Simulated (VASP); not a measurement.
Runs of VASP 6.6.1 on P. The structure is that of space group Pm-3m (No. 221), or close to it. The cells are those of the table. This isn't the form of P at room conditions, which is orthorhombic.

```csv
level,cell,k mesh,cutoff (eV),gap on the mesh (eV),pressure (GPa)
r2SCAN+D3(BJ),"a = 2.408 Å, 1 atom",18 × 18 × 18,550,none,1.1
PBE+D3(BJ),"a = 2.408 Å, 1 atom",8 × 8 × 8,500,none,(a)
PBE+D3(BJ),"a = 2.470 Å, 1 atom",8 × 8 × 8,500,none,-8.8
r2SCAN+D3(BJ),"a = 2.417 Å, 1 atom",18 × 18 × 18,550,none,-0.1
```

Alike in all rows: task single point; potentials or basis VASP PAW PBE potentials, release 64 (P); no spin polarisation; smearing gaussian 0.05 eV.

Question: Fill in the values left out.

Answer: (a) -0.4.

Caveats: an odd number of electrons without spin polarisation forces a metal; a magnetic or distorted state may lie lower; the PAW data sets were made with another functional, which shifts forces and pressure a little (at least some runs); the cell stands under tension (at least some runs).

A gap of «none» marks levels without a gap at the run's occupations.

Wall time of the runs: PBE+D3(BJ) single point (2 runs), 2.3 to 2.5 s each; r2SCAN+D3(BJ) single point (2 runs), 37 to 48 s each. They ran on one MPI rank of AMD EPYC 7R13 (Zen 3). Launch command: `mpirun -np 1 vasp_std > vasp.out`. The times give a sense of scale, and aren't a controlled comparison. The hosts were shared with other jobs.
